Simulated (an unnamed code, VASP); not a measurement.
# One calculation of CdS, two programs

The input POSCAR:

```
CdS
1.0
    4.1500000000      0.0000000000      0.0000000000
   -2.0750000000      3.5940054300      0.0000000000
    0.0000000000      0.0000000000      6.7370000000
Cd S
2 2
Direct
    0.3333333333      0.6666666667      0.0000000000
    0.6666666667      0.3333333333      0.5000000000
    0.3333333333      0.6666666667      0.3750000000
    0.6666666667      0.3333333333      0.8750000000
```

Contents of INCAR.step1:

```
ALGO = Normal
EDIFF = 1E-5
ENCUT = 400
GGA = PE
GGA_COMPAT = F
ISIF = 2
ISMEAR = 0
LASPH = T
LCHARG = F
LREAL = F
LWAVE = T
NBANDS = 26
NELM = 120
PREC = Accurate
SIGMA = 0.01
```

INCAR.step2

```
ALGO = Normal
EDIFF = 1E-6
ENCUT = 400
GGA = PE
GGA_COMPAT = F
HFSCREEN = 0.2079
ISIF = 2
ISMEAR = 0
ISTART = 1
LASPH = T
LCHARG = F
LHFCALC = T
LREAL = F
LWAVE = F
NBANDS = 26
NELM = 120
PREC = Accurate
PRECFOCK = Normal
SIGMA = 0.01
```

Contents of KPOINTS:

```
k-points
0
Gamma
  4 4 2
```

Input for the unnamed code:

```yaml
crystal:
  lattice:
    - [4.15, 0.0, 0.0]
    - [-2.075, 3.59400543, 0.0]
    - [0.0, 0.0, 6.737]
  atoms:
    - { symbol: Cd, position: [0.3333333333333333, 0.6666666666666666, 0.0] }
    - { symbol: Cd, position: [0.6666666666666666, 0.3333333333333333, 0.5] }
    - { symbol: S, position: [0.3333333333333333, 0.6666666666666666, 0.375] }
    - { symbol: S, position: [0.6666666666666666, 0.3333333333333333, 0.875] }
kpoints:
  mp_grid:
    grid: [4, 4, 2]
hamiltonian:
  xc: hse06
scf:
  occupations:
    method: fixed
output:
  eigenvalues: true
```

Alike in both runs: task single point; functional HSE06; k mesh 4 × 4 × 2; no spin polarisation.

|  | VASP | unnamed code |
| --- | --- | --- |
| version | VASP 6.6.1 | unnamed code |
| potentials or method | VASP PAW PBE potentials, release 64 (Cd, S), cutoff 400 eV | plane waves, PAW |
| occupations | gaussian, width 0.01 eV | fixed |
| valence electrons in the cell | 36 | 52 |

```csv
,VASP,unnamed code,unnamed code less VASP
gap on the k mesh at the Fermi level (eV),2.23,2.23,-0.001
```

VASP's potentials hold 36 valence electrons a cell and the unnamed code's 52, so a difference there can come from the potentials and not from the codes.

The k mesh is coarse, so the values compare programs but aren't converged.
